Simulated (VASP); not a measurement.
## Co: single point with revPBE

Crystal: Co.

```xyz
1
Lattice="2.2368 0.0000 0.0000 0.0000 2.2368 0.0000 0.0000 0.0000 2.2368" Properties=species:S:1:pos:R:3 pbc="T T T"
Co    0.0000    0.0000    0.0000
```

This cell differs from its parent crystal: volume scaled by 0.92.

```
Program             : VASP 6.6.1
Task                : single point
Functional          : revPBE
Potentials or basis : VASP PAW PBE potentials, release 64 (Co_sv)
Cutoff              : 600 eV
k mesh              : 15 × 15 × 15
Occupations         : fermi-dirac, width 0.1 eV
Spin                : no spin polarisation
```

```
Pressure : 13.8 GPa
```

Levels at points of the mesh, in eV from the Fermi level:
```
           k point  band 6  band 7  band 8  band 9  band 10  band 11  band 12  band 13
(0.00, 0.00, 0.00)   -3.92   -3.92    0.54    0.54     0.54    20.96    20.96    20.96
```

Wall time 15 s on 1 thread of AMD EPYC 9R45 (Zen 5), on a shared host, peak memory 0.1 GiB.

Caveat: the PAW data sets were made with another functional, which shifts forces and pressure a little; the run has no spin polarisation. Spin polarisation is off, so any magnetic state and its effect on volume and gap are missing.
